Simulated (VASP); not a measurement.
# Ru (Im-3m) in VASP: a series of runs

Runs on Ru. Level: PBE+D3(BJ). Tasks: single point, relaxation of cell and atoms.

Everything below comes from runs of VASP 6.6.1. Logs are shortened: lines on timing, memory, paths and dates and some standing lists are left out, and cuts for length are marked.

**1. The cell of the first run**

Symmetry: Im-3m, No. 229, cubic system. The conventional cell has a = 3.007 Å, b = 3.007 Å, c = 3.007 Å, α = 90.00°, β = 90.00°, γ = 90.00°. Ru (site symmetry m-3m) has 14 Ru at 2.60 to 3.01 Å within 3.4 Å.

This isn't the form of Ru at room conditions, which is hcp.

**2. Single point, PBE+D3(BJ)**

INCAR reads:

```
PREC = Accurate
ENCUT = 500
EDIFF = 1E-6
ISMEAR = 0
SIGMA = 0.1
LREAL = False
LASPH = True
NELM = 120
ALGO = Normal
ISIF = 2
LWAVE = False
LCHARG = False
GGA = PE
IVDW = 12
NBANDS = 13
GGA_COMPAT = False
```

KPOINTS reads:

```
Automatic mesh
0
Gamma
  8 8 8
```

POSCAR reads:

```
Ru
1.0
   -1.5036945962      1.5036945962      1.5036945962
    1.5036945962     -1.5036945962      1.5036945962
    1.5036945962      1.5036945962     -1.5036945962
Ru
1
Direct
    0.0000000000      0.0000000000      0.0000000000
```

Potentials or basis: VASP PAW PBE potentials, release 64 (Ru_pv).

The run is started by

```console
cat potpaw_PBE.64/Ru_pv/POTCAR > POTCAR
mpirun -np 1 vasp_std > vasp.out
```

OUTCAR:

```text
PREC = Accurate
   ENCUT = 500
   EDIFF = 1E-6
   ISMEAR = 0
   LREAL = False
   LASPH = True
   NELM = 120
   ISIF = 2
   GGA = PE
   IVDW = 12
 IVDW          = 12

 ion  position               nearest neighbor table
   1  0.000  0.000  0.000-

  LATTYP: Found a body centered cubic cell.
 ALAT       =     3.0073891924

  Lattice vectors:

 A1 = (  -1.5036945962,   1.5036945962,   1.5036945962)
 A2 = (   1.5036945962,  -1.5036945962,   1.5036945962)
 A3 = (   1.5036945962,   1.5036945962,  -1.5036945962)

Analysis of symmetry for initial positions (statically):
=====================================================================
 Subroutine PRICEL returns:
 Original cell was already a primitive cell.

 Routine SETGRP: Setting up the symmetry group for a
 body centered cubic supercell.

 Subroutine GETGRP returns: Found 48 space group operations
 (whereof 48 operations were pure point group operations)
 out of a pool of 48 trial point group operations.

The static configuration has the point symmetry O_h .

Analysis of symmetry for dynamics (positions and initial velocities):
=====================================================================
 Subroutine PRICEL returns:
 Original cell was already a primitive cell.

 Routine SETGRP: Setting up the symmetry group for a
 body centered cubic supercell.

 Subroutine GETGRP returns: Found 48 space group operations
 (whereof 48 operations were pure point group operations)
 out of a pool of 48 trial point group operations.

The dynamic configuration has the point symmetry O_h .

 Subroutine INISYM returns: Found 48 space group operations
 (whereof 48 operations are pure point group operations),
 and found     1 'primitive' translations

----------------------------------------------------------------------------------------

                                     Primitive cell

  volume of cell :      13.6000

  direct lattice vectors                    reciprocal lattice vectors
    -1.503694596  1.503694596  1.503694596     0.000000000  0.332514329  0.332514329
     1.503694596 -1.503694596  1.503694596     0.332514329  0.000000000  0.332514329
     1.503694596  1.503694596 -1.503694596     0.332514329  0.332514329  0.000000000

  length of vectors
     2.604475440  2.604475440  2.604475440     0.470246274  0.470246274  0.470246274

  position of ions in fractional coordinates (direct lattice)
     0.000000000  0.000000000  0.000000000

  ion indices of the primitive-cell ions
   primitive index   ion index
                 1           1

----------------------------------------------------------------------------------------

 KPOINTS: Automatic mesh

Automatic generation of k-mesh.
 Grid dimensions read from file:
 generate k-points for:    8    8    8

 Generating k-lattice:

  Cartesian coordinates                     Fractional coordinates (reciprocal lattice)
     0.000000000  0.041564291  0.041564291     0.125000000  0.000000000  0.000000000
     0.041564291  0.000000000  0.041564291     0.000000000  0.125000000  0.000000000
     0.041564291  0.041564291  0.000000000     0.000000000  0.000000000  0.125000000

  Length of vectors
     0.058780784  0.058780784  0.058780784

  Shift w.r.t. Gamma in fractional coordinates (k-lattice)
     0.000000000  0.000000000  0.000000000

 Subroutine IBZKPT returns following result:
 ===========================================

 Found     29 irreducible k-points:

 Following reciprocal coordinates:
            Coordinates               Weight
  0.000000  0.000000  0.000000      1.000000
  0.125000  0.000000  0.000000     12.000000
  0.250000  0.000000  0.000000     12.000000
  0.375000  0.000000  0.000000     12.000000
  0.500000  0.000000  0.000000      6.000000
  0.125000  0.125000  0.000000     24.000000
[... 16 lines left out ...]
 -0.250000  0.250000  0.250000      6.000000
 -0.375000  0.375000  0.250000     24.000000
 [... further k-points ...]
   k-points           NKPTS =     29   k-points in BZ     NKDIM =     29   number of bands    NBANDS=     13
   number of dos      NEDOS =    301   number of ions     NIONS =      1
   total plane-waves  NPLWV =   8000
   dimension x,y,z NGX =    20 NGY =   20 NGZ =   20
   dimension x,y,z NGXF=    40 NGYF=   40 NGZF=   40
   ions per type =               1
   NGX,Y,Z   is equivalent  to a cutoff of  12.77, 12.77, 12.77 a.u.
   NGXF,Y,Z  is equivalent  to a cutoff of  25.53, 25.53, 25.53 a.u.
 SYSTEM =  unknown system
   PREC   = accura    normal or accurate (medium, high low for compatibility)
   ISTART =      0    job   : 0-new  1-cont  2-samecut
   ICHARG =      2    charge: 1-file 2-atom 10-const
   ISPIN  =      1    spin polarized calculation?
   LNONCOLLINEAR =      F non collinear calculations
   LSORBIT =      F    spin-orbit coupling
   LASPH  =      T    aspherical Exc in radial PAW
   ENCUT  =  500.0 eV  36.75 Ry    6.06 a.u.   4.75  4.75  4.75*2*pi/ulx,y,z
   NELM   =    120;   NELMIN=  2; NELMDL= -5     # of ELM steps
   EDIFF  = 0.1E-05   stopping-criterion for ELM
   LREAL  =      F    real-space projection
   EDIFFG = 0.1E-04   stopping-criterion for IOM
   NSW    =      0    number of steps for IOM
   IBRION =     -1    ionic relax: 0-MD 1-quasi-New 2-CG
   NFREE  =      0    steps in history (QN), initial steepest desc. (CG)
   ISIF   =      2    stress and relaxation
   ISYM   =      2    0-nonsym 1-usesym 2-fastsym
   POTIM  = 0.5000    time-step for ionic-motion
   TEBEG  =    0.0;   TEEND  =   0.0 temperature during run
   PSTRESS=    0.0 pullay stress
   NELECT =      14.0000    total number of electrons
   NUPDOWN=      -1.0000    fix difference up-down
   EMIN   =  10.00;   EMAX   =-10.00  energy-range for DOS
   EFERMI =   0.00;   METHOD = LEGACY
   ISMEAR =     0;   SIGMA  =   0.10  broadening in eV -4-tet -1-fermi 0-gaus
   EFERMI_NEDOS =   21; number of points for ismear=-14 and -15
   IALGO  =     38    algorithm
   IMIX   =      4    mixing-type and parameters
     AMIX     =   0.40;   BMIX     =  1.00
     AMIX_MAG =   1.60;   BMIX_MAG =  1.00
  volume/ion in A,a.u.               =      13.60        91.78
  Fermi-wavevector in a.u.,A,eV,Ry     =   1.652994  3.123705 37.176399  2.732388
  Thomas-Fermi vector in A             =   2.741508
   LORBIT       =      0    0 simple, 1 ext, 2 COOP (PROOUT), +10 PAW based schemes
   GGA     = PE    functional components
   LHFCALC =     F    Hartree Fock is set to
   AEXX    =    0.0000 exact exchange contribution
   IVDW    =    12    specifies the selected vdW correction
   LEPSILON=     F    determine dielectric tensor
   LRPA    =     F    only Hartree local field effects (RPA)
 non-spin polarized calculation
 Gauss-broadening in eV      SIGMA  =   0.10
  energy-cutoff  :      500.00
  volume of cell :       13.60
 maximum number of plane-waves:       370
   NGX =  9   NGY =  9   NGZ =  9

 number of electron      13.9999994 magnetization

 Free energy of the ion-electron system (eV)
  ---------------------------------------------------
  ext. energy  EPLUGINS =         0.00000000
  ---------------------------------------------------
  free energy    TOTEN  =        -8.61170828 eV

  energy without entropy =       -8.60286123  energy(sigma->0) =       -8.60728476

 E-fermi :  13.0217     XC(G=0): -14.0978

 val. band max:       13.0180308440   @ k =   0.2500   0.0000   0.0000
 cond. band min:      13.1167810154   @ k =   0.1250   0.1250   0.0000
 fundamental gap:      0.0987501714
 Fermi energy:        13.0217264443

 k-point     1 :       0.0000    0.0000    0.0000
  band No.  band energies     occupation
      1     -29.6028      2.00000
      2     -29.6028      2.00000
      3     -29.6028      2.00000
      4       4.8305      2.00000
      5      10.0549      2.00000
      6      10.0549      2.00000
      7      10.0549      2.00000
      8      12.8744      1.96275
      9      12.8744      1.96275
     10      23.4737      0.00000
     11      30.1471      0.00000
     12      30.1471      0.00000
     13      30.1471      0.00000

 k-point     2 :       0.1250    0.0000    0.0000
  band No.  band energies     occupation
      1     -29.7679      2.00000
      2     -29.6555      2.00000
      3     -29.6034      2.00000
      4       5.5042      2.00000
      5       9.7441      2.00000
      6      10.0193      2.00000
      7      10.6578      2.00000
      8      12.5281      2.00000
      9      12.8985      1.91870
     10      23.4738      0.00000
     11      30.4233      0.00000
     12      30.7601      0.00000
     13      31.2283      0.00000

 k-point     3 :       0.2500    0.0000    0.0000
  band No.  band energies     occupation
      1     -30.1552      2.00000
      2     -29.7812      2.00000
      3     -29.6049      2.00000
      4       6.7924      2.00000
      5       9.0652      2.00000
      6      10.1975      2.00000
      7      12.3073      2.00000
      8      12.3953      2.00000
      9      13.0180      1.04168
     10      23.4737      0.00000
     11      29.5622      0.00000
     12      29.6837      0.00000
     13      34.0846      0.00000

 k-point     4 :       0.3750    0.0000    0.0000
  band No.  band energies     occupation
      1     -30.5278      2.00000
      2     -29.9047      2.00000
      3     -29.6066      2.00000
      4       6.8248      2.00000
      5       8.4650      2.00000
      6      12.1505      2.00000
      7      12.9023      1.90889
      8      13.2361      0.00243
      9      14.3992      0.00000
     10      23.4729      0.00000
     11      25.8839      0.00000
     12      27.5286      0.00000
     13      33.6519      0.00000

 k-point     5 :       0.5000    0.0000    0.0000
  band No.  band energies     occupation
      1     -30.6781      2.00000
      2     -29.9552      2.00000
      3     -29.6073      2.00000
      4       6.5851      2.00000
      5       8.2347      2.00000
      6      12.8620      1.97610
      7      13.3611      0.00000
      8      14.1858      0.00000
      9      15.5033      0.00000
     10      23.4446      0.00000
     11      23.5748      0.00000
     12      26.6344      0.00000
     13      31.6478      0.00000
[... 257 lines left out ...]
 k-point    22 :       0.2500    0.2500    0.2500
  band No.  band energies     occupation
      1     -30.1404      2.00000
      2     -30.1404      2.00000
      3     -30.1404      2.00000
      4       9.0614      2.00000
      5       9.0614      2.00000
      6       9.0614      2.00000
      7      13.4548      0.00000
      8      13.4548      0.00000
      9      22.9267      0.00000
     10      23.4826      0.00000
     11      24.0538      0.00000
     12      24.0538      0.00000
     13      24.0538      0.00000

 k-point    23 :      -0.2500    0.2500    0.2500
  band No.  band energies     occupation
      1     -30.1732      2.00000
      2     -29.9737      2.00000
      3     -29.9737      2.00000
      4       8.2661      2.00000
      5       9.1345      2.00000
      6      10.8730      2.00000
      7      10.8730      2.00000
      8      12.1536      2.00000
      9      14.8735      0.00000
     10      23.4738      0.00000
     11      29.7758      0.00000
     12      31.6670      0.00000
     13      31.9628      0.00000

 k-point    24 :      -0.3750    0.3750    0.2500
  band No.  band energies     occupation
      1     -30.4044      2.00000
      2     -30.1065      2.00000
      3     -30.0034      2.00000
      4       7.9287      2.00000
      5       8.4884      2.00000
      6      10.8695      2.00000
      7      11.6968      2.00000
      8      13.9661      0.00000
      9      17.0260      0.00000
     10      23.4736      0.00000
     11      26.7191      0.00000
     12      29.0567      0.00000
     13      30.6560      0.00000

 [... further k-points ...]

------------------------ aborting loop because EDIFF is reached ----------------------------------------

 Edisp (eV)   -0.62250

 E8    (eV) :    -0.2838

  FORCE on cell =-STRESS in cart. coord.  units (eV):
  Direction    XX          YY          ZZ          XY          YZ          ZX
  --------------------------------------------------------------------------------------
  -------------------------------------------------------------------------------------
  Total       0.51634     0.51634     0.51634     0.00000     0.00000    -0.00000
  in kB      60.82838    60.82838    60.82838     0.00000     0.00000    -0.00000
  external pressure =       60.83 kB  Pullay stress =        0.00 kB

 VOLUME and BASIS-vectors are now :
 -----------------------------------------------------------------------------
  energy-cutoff  :      500.00
  volume of cell :       13.60
      direct lattice vectors                 reciprocal lattice vectors
    -1.503694596  1.503694596  1.503694596     0.000000000  0.332514329  0.332514329
     1.503694596 -1.503694596  1.503694596     0.332514329  0.000000000  0.332514329
     1.503694596  1.503694596 -1.503694596     0.332514329  0.332514329  0.000000000

 POSITION                                       TOTAL-FORCE (eV/Angst)
 -----------------------------------------------------------------------------------
      0.00000      0.00000      0.00000         0.000000      0.000000     -0.000000
 -----------------------------------------------------------------------------------
    total drift:                                0.000000     -0.000000      0.000000

  FREE ENERGIE OF THE ION-ELECTRON SYSTEM (eV)
  ---------------------------------------------------
  free  energy   TOTEN  =        -9.2342078730 eV

  energy  without entropy=       -9.2253608229  energy(sigma->0) =       -9.22978435
```

It took 7 s on 1 thread of Intel Xeon 8481C, shared host; peak memory 0.13 GiB.

Results:

- Free energy: -9.2342 eV
- Pressure: 6.1 GPa
- Band gap on the k mesh: zero (bands 7 and 8 overlap by 3.26 eV)
- Dispersion energy per atom: -0.623 eV

Levels at points of the mesh, in eV from the Fermi level:
| k point | band 5 | band 6 | band 7 | band 8 | band 9 | band 10 |
| --- | --- | --- | --- | --- | --- | --- |
| (0.00, 0.00, 0.00) | -2.97 | -2.97 | -2.97 | -0.15 | -0.15 | 10.45 |
| (0.50, 0.00, 0.00) | -4.79 | -0.16 | 0.34 | 1.16 | 2.48 | 10.42 |
| (0.50, 0.50, 0.50) | -6.56 | 1.84 | 1.84 | 1.84 | 9.44 | 9.44 |

Caveat: the k points lie up to 0.37 Å⁻¹ apart, too coarse for converged energies and pressures of a metal.

(Continued in part 2 of 2.)

The gap in the log of VASP goes by the Fermi energy; the results here count the filled bands.